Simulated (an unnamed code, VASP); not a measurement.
**P in VASP and in the unnamed code**

```
P
1.0
    -2.44764    2.44764    1.24999
     2.44764   -2.44764    1.24999
     2.44764    2.44764   -1.24999
P
2
Cartesian
  0.0000 0.0000 0.0000
  0.0000 2.4476 0.6250
```

Alike in both runs: functional r2SCAN; k mesh 24 × 24 × 24; occupations gaussian, width 0.1 eV; no spin polarisation.

The unnamed code relaxed the structure, and its values are those at the end. VASP's run is a single point on that final structure, the one shown.

|  | VASP | unnamed code |
| --- | --- | --- |
| version | VASP 6.6.1 | unnamed code |
| potentials or method | VASP PAW PBE potentials, release 64 (P) | scalar-relativistic, plane waves, PAW |
| plane-wave cutoff (eV) | 520 | 500 |
| valence electrons in the cell | 10 | 10 |

|  | VASP | unnamed code | unnamed code less VASP |
| --- | --- | --- | --- |
| gap on the k mesh at the Fermi level (eV) | none | none | - |
| pressure (GPa) | -0.3 | 0.0 | +0.30 |

VASP's potentials were made for PBE, not for r2SCAN. A gap of «none» marks a metal or a gap that the smearing closes. With one functional, cell and mesh, what is left measures potentials, basis and numerics.
